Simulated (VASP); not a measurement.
# SnO2 in VASP: further runs

SnO2 is run at these levels: PBE; tasks: single point.

All numbers are computed with VASP 6.6.1; they aren't measurements. Logs are shortened: lines on timing, memory, paths and dates and some standing lists are left out, and cuts for length are marked.

## 1. The cell of the first run

The typed cell holds 6 atoms: a = 4.753 Å, b = 4.753 Å, c = 3.341 Å, α = 90.00°, β = 90.00°, γ = 90.00°.

## 2. Single point, PBE

File INCAR:

```
SYSTEM = SnO2
PREC = Accurate ; ENCUT = 520
EDIFF = 1E-6 ; ISMEAR = 0
SIGMA = 0.05 ; LREAL = .False.
LASPH = .True. ; NELM = 80
ALGO = Normal ; ISIF = 2
LWAVE = .False. ; LCHARG = .True.
GGA = PE ; LELF = .True.
LVHAR = .True. ; NBANDS = 35
```

File KPOINTS:

```
regular mesh
0
Gamma
  6 6 8
  0 0 0
```

File POSCAR:

```
SnO2
1.0
    4.7528685914      0.0000000000      0.0000000000
    0.0000000000      4.7528820433      0.0000000000
    0.0000000000      0.0000000000      3.3407913329
Sn O
2 4
Direct
    0.5000000000      0.5000000000      0.5000000000
    0.0000000000      0.0000000000      0.0000000000
    0.3212190046      0.3212768970      0.0000000000
    0.8212190046      0.1787231030      0.5000000000
    0.1787809954      0.8212768970      0.5000000000
    0.6787809954      0.6787231030      0.0000000000
```

Potentials or basis: VASP PAW PBE potentials, release 64 (Sn_d, O).

Command:

```console
cat potpaw_PBE.64/Sn_d/POTCAR potpaw_PBE.64/O/POTCAR > POTCAR
mpirun -np 1 vasp_std > vasp.out
```

OUTCAR:

```text
SYSTEM = SnO2
   PREC = Accurate
   ENCUT = 520
   EDIFF = 1E-6
   ISMEAR = 0
   LREAL = .False.
   LASPH = .True.
   NELM = 80
   ISIF = 2
   GGA = PE

 ion  position               nearest neighbor table
   1  0.500  0.500  0.500-   3 2.06   6 2.06   3 2.06   6 2.06   5 2.16   4 2.16   2 3.75   2 3.75
                             2 3.75   2 3.75   2 3.75   2 3.75   2 3.75   2 3.75
   2  0.000  0.000  0.000-   4 2.06   5 2.06   4 2.06   5 2.06   3 2.16   6 2.16   1 3.75   1 3.75
                             1 3.75   1 3.75   1 3.75   1 3.75   1 3.75   1 3.75
   3  0.321  0.321  0.000-   1 2.06   1 2.06   2 2.16
   4  0.821  0.179  0.500-   2 2.06   2 2.06   1 2.16
   5  0.179  0.821  0.500-   2 2.06   2 2.06   1 2.16
   6  0.679  0.679  0.000-   1 2.06   1 2.06   2 2.16

  LATTYP: Found a simple tetragonal cell.
 ALAT       =     4.7528685914
 C/A-ratio  =     0.7029000000

  Lattice vectors:

 A1 = (   4.7528685914,   0.0000000000,   0.0000000000)
 A2 = (   0.0000000000,   4.7528820433,   0.0000000000)
 A3 = (   0.0000000000,   0.0000000000,   3.3407913329)

Analysis of symmetry for initial positions (statically):
=====================================================================
 Subroutine PRICEL returns:
 Original cell was already a primitive cell.

 Routine SETGRP: Setting up the symmetry group for a
 simple tetragonal supercell.

 Subroutine GETGRP returns: Found  8 space group operations
 (whereof  4 operations were pure point group operations)
 out of a pool of 16 trial point group operations.

The static configuration has the point symmetry C_2h.
 The point group associated with its full space group is D_2h.

Analysis of symmetry for dynamics (positions and initial velocities):
=====================================================================
 Subroutine PRICEL returns:
 Original cell was already a primitive cell.

 Routine SETGRP: Setting up the symmetry group for a
 simple tetragonal supercell.

 Subroutine GETGRP returns: Found  8 space group operations
 (whereof  4 operations were pure point group operations)
 out of a pool of 16 trial point group operations.

The dynamic configuration has the point symmetry C_2h.
 The point group associated with its full space group is D_2h.

 Subroutine INISYM returns: Found  8 space group operations
 (whereof  4 operations are pure point group operations),
 and found     1 'primitive' translations

[... 103 lines left out ...]
   LREAL  =      F    real-space projection
   EDIFFG = 0.1E-04   stopping-criterion for IOM
   NSW    =      0    number of steps for IOM
   IBRION =     -1    ionic relax: 0-MD 1-quasi-New 2-CG
   NFREE  =      0    steps in history (QN), initial steepest desc. (CG)
   ISIF   =      2    stress and relaxation
   ISYM   =      2    0-nonsym 1-usesym 2-fastsym
   POTIM  = 0.5000    time-step for ionic-motion
   TEBEG  =    0.0;   TEEND  =   0.0 temperature during run
   PSTRESS=    0.0 pullay stress
   NELECT =      52.0000    total number of electrons
   NUPDOWN=      -1.0000    fix difference up-down
   EMIN   =  10.00;   EMAX   =-10.00  energy-range for DOS
   EFERMI =   0.00;   METHOD = LEGACY
   ISMEAR =     0;   SIGMA  =   0.05  broadening in eV -4-tet -1-fermi 0-gaus
   EFERMI_NEDOS =   21; number of points for ismear=-14 and -15
   IALGO  =     38    algorithm
   IMIX   =      4    mixing-type and parameters
     AMIX     =   0.40;   BMIX     =  1.00
     AMIX_MAG =   1.60;   BMIX_MAG =  1.00
  volume/ion in A,a.u.               =      12.58        84.88
  Fermi-wavevector in a.u.,A,eV,Ry     =   1.445956  2.732461 28.446926  2.090790
  Thomas-Fermi vector in A             =   2.564080
   LORBIT       =      0    0 simple, 1 ext, 2 COOP (PROOUT), +10 PAW based schemes
   GGA     = PE    functional components
   LHFCALC =     F    Hartree Fock is set to
   AEXX    =    0.0000 exact exchange contribution
   IVDW    =     0    specifies the selected vdW correction
   LEPSILON=     F    determine dielectric tensor
   LRPA    =     F    only Hartree local field effects (RPA)
 non-spin polarized calculation
 Gauss-broadening in eV      SIGMA  =   0.05
  energy-cutoff  :      520.00
  volume of cell :       75.47
 maximum number of plane-waves:      2068
   NGX = 17   NGY = 17   NGZ = 13

 number of electron      52.0000005 magnetization

 Free energy of the ion-electron system (eV)
  ---------------------------------------------------
  ext. energy  EPLUGINS =         0.00000000
  ---------------------------------------------------
  free energy    TOTEN  =       -36.85399969 eV

  energy without entropy =      -36.85399969  energy(sigma->0) =      -36.85399969

 E-fermi :   5.8052     XC(G=0): -10.9762

 val. band max:        5.5318037653   @ k =   0.0000   0.0000   0.0000
 cond. band min:       6.1887583701   @ k =   0.0000   0.0000   0.0000
 fundamental gap:      0.6569546048
 Fermi energy:         5.8051522163

 k-point     1 :       0.0000    0.0000    0.0000
  band No.  band energies     occupation
      1     -15.4552      2.00000
      2     -14.8969      2.00000
      3     -14.5969      2.00000
      4     -14.5969      2.00000
      5     -14.5966      2.00000
      6     -14.5100      2.00000
[... 901 lines left out ...]
     34      17.3937      0.00000
     35      17.8957      0.00000

 [... further k-points ...]

------------------------ aborting loop because EDIFF is reached ----------------------------------------

  FORCE on cell =-STRESS in cart. coord.  units (eV):
  Direction    XX          YY          ZZ          XY          YZ          ZX
  --------------------------------------------------------------------------------------
  -------------------------------------------------------------------------------------
  Total        2.1446299      2.1418508     -0.3953649      0.0000000      0.0000000      0.0000000
  in kB       45.5303242     45.4713249     -8.3935652      0.0000000      0.0000000      0.0000000
  external PRESSURE =      27.5360279 kB  Pullay stress =       0.0000000 kB

 VOLUME and BASIS-vectors are now :
 -----------------------------------------------------------------------------
  energy-cutoff  :      520.00
  volume of cell :       75.47
      direct lattice vectors                 reciprocal lattice vectors
     4.752868591  0.000000000  0.000000000     0.210399253  0.000000000  0.000000000
     0.000000000  4.752882043  0.000000000     0.000000000  0.210398657  0.000000000
     0.000000000  0.000000000  3.340791333     0.000000000  0.000000000  0.299330278

 POSITION                                       TOTAL-FORCE (eV/Angst)
 -----------------------------------------------------------------------------------
      2.37643      2.37644      1.67040         0.000000      0.000000      0.000000
      0.00000      0.00000      0.00000         0.000000      0.000000      0.000000
      1.52671      1.52699      0.00000        -1.527899     -1.527868      0.000000
      3.90315      0.84945      1.67040        -1.527899      1.527868      0.000000
      0.84972      3.90343      1.67040         1.527899     -1.527868     -0.000000
      3.22616      3.22589      0.00000         1.527899      1.527868     -0.000000
 -----------------------------------------------------------------------------------
    total drift:                                0.000000      0.000000      0.000000

  FREE ENERGIE OF THE ION-ELECTRON SYSTEM (eV)
  ---------------------------------------------------
  free  energy   TOTEN  =       -36.8539996878 eV

  energy  without entropy=      -36.8539996878  energy(sigma->0) =      -36.85399969
```

Wall time 4.6 min (1 thread of Oxide Virtual Turin-like, shared host); peak memory 0.26 GiB.

Results:

```yaml
Free_energy: -36.8540 eV
Pressure: 2.8 GPa
Largest_force: 2.161 eV/Å
Band_gap_on_the_k_mesh: 0.66 eV
```

Forces on the atoms (eV/Å):
```
Sn   0.000  0.000  0.000
Sn   0.000  0.000  0.000
O   -1.528 -1.528  0.000
O   -1.528  1.528  0.000
O    1.528 -1.528  0.000
O    1.528  1.528  0.000
```

Stress tensor (GPa, compression positive):
```
 4.55  0.00  0.00
 0.00  4.55  0.00
 0.00  0.00 -0.84
```

Caveat: the stress differs along the axes, from -1 to 5 GPa; semilocal functionals underestimate gaps, and a narrow one can read as zero; spin-orbit coupling is left out, which moves the levels of the heavy elements; forces of over 1 eV/Å act on the atoms, so gaps and moduli don't describe the material at rest.

## 3. Single point, PBE

File INCAR:

```
ALGO = Normal
EDIFF = 1E-7
ENCUT = 520
GGA = PE
ISIF = 2
ISMEAR = 0
LASPH = T
LCHARG = T
LELF = T
LREAL = F
LVHAR = T
LWAVE = F
NBANDS = 35
NELM = 60
PREC = Accurate
SIGMA = 0.05
```

File KPOINTS:

```
k-points
0
Gamma
  6 6 8
```

File POSCAR:

```
SnO2
1.0
    4.8277933061      0.0000000000      0.0000000000
    0.0000000000      4.8278069700      0.0000000000
    0.0000000000      0.0000000000      3.2379014612
Sn O
2 4
Direct
    0.5000000000      0.5000000000      0.5000000000
    0.0000000000      0.0000000000      0.0000000000
    0.2699560347      0.2700139271      0.0000000000
    0.7699560347      0.2299860729      0.5000000000
    0.2300439653      0.7700139271      0.5000000000
    0.7300439653      0.7299860729      0.0000000000
```

Potentials or basis: VASP PAW PBE potentials, release 64 (Sn_d, O).

Command:

```console
cat potpaw_PBE.64/Sn_d/POTCAR potpaw_PBE.64/O/POTCAR > POTCAR
mpirun -np 1 vasp_std > vasp.out
```

Wall time 5.4 min (1 thread of Oxide Virtual Turin-like, shared host); peak memory 0.25 GiB.

The run converged. Its results:

```yaml
Free_energy: -34.9629 eV
Pressure: 10.8 GPa
Largest_force: 4.789 eV/Å
Band_gap_on_the_k_mesh: 0.18 eV
```

Forces on the atoms (eV/Å):
```
Sn   0.000  0.000  0.000
Sn   0.000  0.000  0.000
O    3.386  3.387  0.000
O    3.386 -3.387  0.000
O   -3.386  3.387  0.000
O   -3.386 -3.387  0.000
```

Stress tensor (GPa, compression positive):
```
15.22  0.00  0.00
 0.00 15.24  0.00
 0.00  0.00  2.01
```

Levels at points of the mesh, in eV from the valence-band top:
```tsv
k point	band 24	band 25	band 26	band 27	band 28	band 29
(0.00, 0.00, 0.00)	-0.90	-0.90	0.00	0.18	5.80	5.80
(0.50, 0.00, 0.00)	-1.19	-0.57	-0.57	3.90	3.90	7.47
(0.00, 0.50, 0.00)	-1.19	-0.57	-0.57	3.90	3.90	7.47
(0.50, 0.50, 0.00)	-1.38	-0.94	-0.94	4.98	4.98	7.41
(0.00, 0.00, 0.50)	-1.66	-1.27	-1.27	5.15	5.15	7.76
(0.50, 0.00, 0.50)	-1.11	-0.73	-0.73	5.65	5.65	6.08
(0.00, 0.50, 0.50)	-1.11	-0.73	-0.73	5.65	5.65	6.08
(0.50, 0.50, 0.50)	-0.81	-0.67	-0.67	2.64	2.64	9.03
```

Caveat: the stress differs along the axes, from 2 to 15 GPa; semilocal functionals underestimate gaps, and a narrow one can read as zero; spin-orbit coupling is left out, which moves the levels of the heavy elements; forces of over 1 eV/Å act on the atoms, so gaps and moduli don't describe the material at rest.

(Continued in part 2 of 3.)
